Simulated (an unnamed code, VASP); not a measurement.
## Ti: VASP beside the unnamed code

```xyz
1
Lattice="2.7754 0.0000 0.0000 -1.3877 2.4035 0.0000 0.0000 0.0000 2.5932" Properties=species:S:1:pos:R:3 pbc="T T T"
Ti    0.0000    0.0000    0.0000
```

Alike in both runs: task single point; functional r2SCAN; k mesh 9 × 9 × 8; occupations gaussian, width 0.1 eV; no spin polarisation.

```csv
,VASP,unnamed code
version,VASP 6.6.1,unnamed code
potentials or method,"VASP PAW PBE potentials, release 64 (Ti_sv)","scalar-relativistic, plane waves, PAW"
plane-wave cutoff (eV),550,500
valence electrons in the cell,12,12
```

The unnamed code gave:

```
gap on the k mesh at the Fermi level (eV)                     : none
pressure (GPa)                                                : 0.6
traceless stress, the component that is largest in VASP (GPa) : 7.57
```

Which values does VASP return?

gap on the k mesh at the Fermi level (eV): none; pressure (GPa): 1.1; traceless stress, the component that is largest in VASP (GPa): 7.62.

VASP's potentials were made for PBE, not for r2SCAN. A gap of «none» marks a metal or a gap that the smearing closes.
